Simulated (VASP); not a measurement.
# Co (Fd-3m) in VASP: a series of runs, part 2 of 2

VASP 6.6.1. The steps go on from the part before.

## 3. Single point, PBE, non-collinear spin, zero start, spin-orbit coupling

The input, INCAR:

```
SYSTEM = Co
PREC = Accurate ; ENCUT = 520
EDIFF = 1E-6 ; ISMEAR = -1
SIGMA = 0.1 ; LREAL = .False.
LASPH = .True. ; NELM = 150
ALGO = Normal ; ISIF = 2
LWAVE = .False. ; LCHARG = .False.
LNONCOLLINEAR = .True. ; MAGMOM = 0 0 0 0 0 0
LORBIT = 11 ; LSORBIT = .True.
GGA_COMPAT = .False. ; LORBMOM = .True.
LMAXMIX = 4 ; GGA = PE
NBANDS = 30
```

The input, KPOINTS:

```
regular mesh
0
Gamma
  11 11 11
  0 0 0
```

The input, POSCAR:

```
Co
1.0
    0.0000000000      2.4626286587      2.4626286587
    2.4626286587      0.0000000000      2.4626286587
    2.4626286587      2.4626286587      0.0000000000
Co
2
Direct
    0.1250000000      0.1250000000      0.1250000000
    0.8750000000      0.8750000000      0.8750000000
```

Potentials or basis: VASP PAW PBE potentials, release 64 (Co).

Run with:

```bash
> cat potpaw_PBE.64/Co/POTCAR > POTCAR
> mpirun -np 1 vasp_ncl > vasp.out
```

OUTCAR:

```text
SYSTEM = Co
   PREC = Accurate
   ENCUT = 520
   EDIFF = 1E-6
   ISMEAR = -1
   LREAL = .False.
   LASPH = .True.
   NELM = 150
   ISIF = 2
   LNONCOLLINEAR = .True.
   LORBIT = 11
   LSORBIT = .True.
   GGA = PE

 ion  position               nearest neighbor table
   1  0.125  0.125  0.125-   2 2.13   2 2.13   2 2.13   2 2.13
   2  0.875  0.875  0.875-   1 2.13   1 2.13   1 2.13   1 2.13

  LATTYP: Found a face centered cubic cell.
 ALAT       =     4.9252573174

  Lattice vectors:

 A1 = (   0.0000000000,   2.4626286587,   2.4626286587)
 A2 = (   2.4626286587,   0.0000000000,   2.4626286587)
 A3 = (   2.4626286587,   2.4626286587,   0.0000000000)

Analysis of symmetry for initial positions (statically):
=====================================================================
 Subroutine PRICEL returns:
 Original cell was already a primitive cell.

 Routine SETGRP: Setting up the symmetry group for a
 face centered cubic supercell.

 Subroutine GETGRP returns: Found 48 space group operations
 (whereof 12 operations were pure point group operations)
 out of a pool of 48 trial point group operations.

The static configuration has the point symmetry D_3d.
 The point group associated with its full space group is O_h .

Analysis of symmetry for dynamics (positions and initial velocities):
=====================================================================
 Subroutine PRICEL returns:
 Original cell was already a primitive cell.

 Routine SETGRP: Setting up the symmetry group for a
 face centered cubic supercell.

 Subroutine GETGRP returns: Found 48 space group operations
 (whereof 12 operations were pure point group operations)
 out of a pool of 48 trial point group operations.

The dynamic configuration has the point symmetry D_3d.
 The point group associated with its full space group is O_h .

Analysis of structural, dynamic, and magnetic symmetry:
=====================================================================
 Subroutine PRICEL returns:
 Original cell was already a primitive cell.

 Routine SETGRP: Setting up the symmetry group for a
[... 1004 lines left out ...]
  1        -0.000   0.000   0.000
  2        -0.000   0.000   0.000
 ----------------------------------------
           -0.000   0.000   0.000

 orbital moment (z)

 # of ion     p       d       tot
 ----------------------------------------
  1         0.000   0.000   0.000
  2         0.000  -0.000  -0.000
 ----------------------------------------
            0.000  -0.000  -0.000

 Spin-Orbit-Coupling matrix elements

 Ion:    1  E_soc:     -0.0162450
 l=   1
     0.0000000    -0.0003344    -0.0003344
    -0.0003344     0.0000000    -0.0003344
    -0.0003344    -0.0003344     0.0000000
 l=   2
     0.0000000    -0.0004131     0.0000000    -0.0004131    -0.0019600
    -0.0004131     0.0000000    -0.0014700    -0.0004131    -0.0004900
     0.0000000    -0.0014700     0.0000000    -0.0014700     0.0000000
    -0.0004131    -0.0004131    -0.0014700     0.0000000    -0.0004900
    -0.0019600    -0.0004900     0.0000000    -0.0004900     0.0000000
 l=   3
     0.0000000     0.0000000     0.0000000     0.0000000     0.0000000     0.0000000     0.0000000
     0.0000000     0.0000000     0.0000000     0.0000000     0.0000000     0.0000000     0.0000000
     0.0000000     0.0000000     0.0000000     0.0000000     0.0000000     0.0000000     0.0000000
     0.0000000     0.0000000     0.0000000     0.0000000     0.0000000     0.0000000     0.0000000
     0.0000000     0.0000000     0.0000000     0.0000000     0.0000000     0.0000000     0.0000000
     0.0000000     0.0000000     0.0000000     0.0000000     0.0000000     0.0000000     0.0000000
     0.0000000     0.0000000     0.0000000     0.0000000     0.0000000     0.0000000     0.0000000

 Ion:    2  E_soc:     -0.0162450
 l=   1
     0.0000000    -0.0003344    -0.0003344
    -0.0003344     0.0000000    -0.0003344
    -0.0003344    -0.0003344     0.0000000
 l=   2
     0.0000000    -0.0004131     0.0000000    -0.0004131    -0.0019600
    -0.0004131     0.0000000    -0.0014700    -0.0004131    -0.0004900
     0.0000000    -0.0014700     0.0000000    -0.0014700     0.0000000
    -0.0004131    -0.0004131    -0.0014700     0.0000000    -0.0004900
    -0.0019600    -0.0004900     0.0000000    -0.0004900     0.0000000
 l=   3
     0.0000000     0.0000000     0.0000000     0.0000000     0.0000000     0.0000000     0.0000000
     0.0000000     0.0000000     0.0000000     0.0000000     0.0000000     0.0000000     0.0000000
     0.0000000     0.0000000     0.0000000     0.0000000     0.0000000     0.0000000     0.0000000
     0.0000000     0.0000000     0.0000000     0.0000000     0.0000000     0.0000000     0.0000000
     0.0000000     0.0000000     0.0000000     0.0000000     0.0000000     0.0000000     0.0000000
     0.0000000     0.0000000     0.0000000     0.0000000     0.0000000     0.0000000     0.0000000
     0.0000000     0.0000000     0.0000000     0.0000000     0.0000000     0.0000000     0.0000000

 total charge

# of ion       s       p       d       tot
------------------------------------------
    1        0.552   0.404   7.368   8.324
    2        0.552   0.404   7.368   8.324
--------------------------------------------------
tot          1.105   0.807  14.736  16.648

 magnetization (x)

# of ion       s       p       d       tot
------------------------------------------
    1        0.000   0.000   0.000   0.000
    2        0.000   0.000   0.000   0.000
--------------------------------------------------
tot          0.000   0.000   0.000   0.000

 magnetization (y)

# of ion       s       p       d       tot
------------------------------------------
    1        0.000   0.000   0.000   0.000
    2        0.000   0.000   0.000   0.000
--------------------------------------------------
tot          0.000   0.000   0.000   0.000

 magnetization (z)

# of ion       s       p       d       tot
------------------------------------------
    1        0.000   0.000   0.000   0.000
    2        0.000   0.000   0.000   0.000
--------------------------------------------------
tot          0.000   0.000   0.000   0.000
```

OSZICAR:

```text
N       E                     dE             d eps       ncg     rms          rms(c)
DAV:   1     0.118726250847E+03    0.11873E+03   -0.78108E+03  3360   0.150E+03
DAV:   2    -0.596112292291E+01   -0.12469E+03   -0.11547E+03  3372   0.293E+02
DAV:   3    -0.130199195952E+02   -0.70588E+01   -0.66629E+01  3780   0.968E+01
DAV:   4    -0.131266005243E+02   -0.10668E+00   -0.10659E+00  3690   0.115E+01
DAV:   5    -0.131316214638E+02   -0.50209E-02   -0.50207E-02  5008   0.187E+00    0.113E+01
DAV:   6    -0.122820294484E+02    0.84959E+00   -0.14569E+01  3740   0.710E+01    0.719E+00
DAV:   7    -0.115000134398E+02    0.78202E+00   -0.35208E+00  3734   0.330E+01    0.157E+00
DAV:   8    -0.114841908272E+02    0.15823E-01   -0.29731E-02  3922   0.212E+00    0.686E-01
DAV:   9    -0.114802124346E+02    0.39784E-02   -0.43284E-03  4918   0.943E-01    0.284E-01
DAV:  10    -0.114802726158E+02   -0.60181E-04   -0.22033E-04  3632   0.145E-01    0.807E-02
DAV:  11    -0.114802406212E+02    0.31995E-04   -0.46950E-05  3954   0.113E-01    0.190E-02
DAV:  12    -0.114802385671E+02    0.20541E-05   -0.32749E-06  3696   0.269E-02    0.372E-03
DAV:  13    -0.114802388392E+02   -0.27207E-06   -0.95563E-08  1890   0.358E-03
   1 F= -.11480239E+02 E0= -.11408275E+02  d E =-.143928E+00  mag=    -0.0000     0.0000     0.0000
```

Run time: 2.5 min. Hardware: 1 thread of Intel Xeon 6975P-C, shared host; peak memory 0.28 GiB.

What came out:

```yaml
Free_energy: -11.4802 eV
Pressure: -0.9 GPa
Net_moment: 0.00 μB per cell
Valence_electrons_inside_the_program's_atomic_spheres: Co 8.32
```

Moments on the atoms (μB; x, y, z):
```
Co  0.00 0.00 0.00
Co  0.00 0.00 0.00
```

## 4. Single point, PBE, collinear spin, ferromagnetic start

This run uses another cell than the first one, of 15.05 Å³/atom, 1.008 times its volume.

The input, INCAR:

```
ALGO     = Normal         # electronic algorithm
EDIFF    = 1E-6           # SCF threshold, eV
ENCUT    = 520            # plane-wave cutoff, eV
GGA      = PE             # functional
ISIF     = 2              # what is computed and relaxed
ISMEAR   = -1             # smearing method
ISPIN    = 2              # spin polarisation
LASPH    = True           # aspherical terms in the spheres
LCHARG   = True           # write CHGCAR
LELF     = True           # ELF
LMAXMIX  = 4              # l up to which the mixer works
LORBIT   = 11             # projections on sites
LREAL    = False          # projectors in reciprocal space
LVHAR    = True         
LWAVE    = False          # write WAVECAR
MAGMOM   = -1.659 -1.659  # initial moments
NBANDS   = 20             # bands
NELM     = 150            # most SCF steps
PREC     = Accurate       # precision mode
SIGMA    = 0.1            # smearing width, eV
```

The input, KPOINTS:

```
k-points
0
Gamma
  6 6 6
```

The input, POSCAR:

```
Co
1.0
    0.0000000000      2.4691666902      2.4691666902
    2.4691666902      0.0000000000      2.4691666902
    2.4691666902      2.4691666902      0.0000000000
Co
2
Direct
    0.1250000000      0.1250000000      0.1250000000
    0.8750000000      0.8750000000      0.8750000000
```

Run with:

```bash
> cat potpaw_PBE.64/Co/POTCAR > POTCAR
> mpirun -np 1 vasp_std > vasp.out
```

It took 19 s on 1 thread of AMD EPYC 9R45 (Zen 5), shared host; peak memory 0.14 GiB.

The run converged. Its results:

- Free energy: -11.4844 eV
- Pressure: 1.6 GPa
- Net moment: -1.76 μB per cell
- Site moments: Co -0.87 μB
- Valence electrons inside the program's atomic spheres: Co 8.32

Levels at points of the mesh, in eV from the Fermi level:
Spin up:
| k point | band 6 | band 7 | band 8 | band 9 | band 10 | band 11 |
| --- | --- | --- | --- | --- | --- | --- |
| (0.00, 0.00, 0.00) | -2.27 | -0.44 | -0.44 | -0.44 | 0.97 | 0.97 |
| (0.50, 0.00, 0.00) | -2.25 | -1.29 | 0.06 | 0.06 | 0.74 | 0.74 |
| (0.50, 0.50, 0.00) | -1.61 | -0.67 | -0.67 | 0.91 | 0.91 | 2.30 |
Spin down:
| k point | band 6 | band 7 | band 8 | band 9 | band 10 | band 11 | band 12 | band 13 | band 14 | band 15 |
| --- | --- | --- | --- | --- | --- | --- | --- | --- | --- | --- |
| (0.00, 0.00, 0.00) | -3.04 | -1.29 | -1.29 | -1.29 | -0.07 | -0.07 | 13.16 | 13.16 | 13.16 | 13.45 |
| (0.50, 0.00, 0.00) | -3.06 | -1.42 | -0.89 | -0.89 | -0.23 | -0.23 | 1.22 | 9.65 | 9.65 | 12.58 |
| (0.50, 0.50, 0.00) | -2.11 | -1.61 | -1.61 | -0.07 | -0.07 | 1.67 | 1.67 | 4.93 | 4.93 | 10.35 |

Caveat: the k points lie up to 0.37 Å⁻¹ apart.

## 5. Single point, PBE

The input, INCAR:

```
ALGO = Normal
EDIFF = 1E-6
ENCUT = 600
GGA = PE
GGA_COMPAT = F
ISIF = 2
ISMEAR = -1
LASPH = T
LCHARG = F
LREAL = F
LWAVE = F
NBANDS = 16
NELM = 120
PREC = Accurate
SIGMA = 0.1
```

KPOINTS is that of step 4.

The input, POSCAR:

```
Co
1.0
    0.0000000000      2.4626286600      2.4626286600
    2.4626286600      0.0000000000      2.4626286600
    2.4626286600      2.4626286600      0.0000000000
Co
2
Direct
    0.1250000000      0.1250000000      0.1250000000
    0.8750000000      0.8750000000      0.8750000000
```

Run with:

```bash
> cat potpaw_PBE.64/Co/POTCAR > POTCAR
> mpirun -np 1 vasp_std > vasp.out
```

Run time: 19 s. Hardware: 1 thread of Intel Xeon 8259CL, shared host; peak memory 0.15 GiB.

The run converged. Its results:

```yaml
Free_energy: -11.4739 eV
Pressure: -1.1 GPa
Band_gap_on_the_k_mesh: zero (band 9 reaches 6.70 eV, above the bottom of band 10 at 6.03 eV)
```

Levels at points of the mesh, in eV from the Fermi level:
```tsv
k point	band 7	band 8	band 9	band 10	band 11	band 12
(0.00, 0.00, 0.00)	-1.03	-1.03	-1.03	0.29	0.29	13.26
(0.50, 0.00, 0.00)	-1.47	-0.57	-0.57	0.09	0.09	1.48
(0.50, 0.50, 0.00)	-1.30	-1.30	0.26	0.26	1.86	1.86
```

Caveat: the k points lie up to 0.37 Å⁻¹ apart; the run has no spin polarisation. Spin polarisation is off, so any magnetic state and its effect on volume and gap are missing.

## 6. The runs side by side

```tsv
spin	cell	k mesh	cutoff (eV)	gap on the mesh (eV)	pressure (GPa)	moment (μB)
off	a = 3.483 Å, angles 60.0°, 2 atoms	18 × 18 × 18	520	none	-1.0	-
non-collinear, zero start, SOC	a = 3.483 Å, angles 60.0°, 2 atoms	11 × 11 × 11	520	-	-0.9	0.00
collinear, ferromagnetic start	a = 3.492 Å, angles 60.0°, 2 atoms	6 × 6 × 6	520	none	1.6	1.76
off	a = 3.483 Å, angles 60.0°, 2 atoms	6 × 6 × 6	600	none	-1.1	-
```

Alike in all rows: task single point; level PBE; potentials or basis VASP PAW PBE potentials, release 64 (Co); smearing fermi-dirac 0.1 eV.

Caveats: some runs use coarse meshes.

Absolute energies hang on the potentials; compare differences alone.
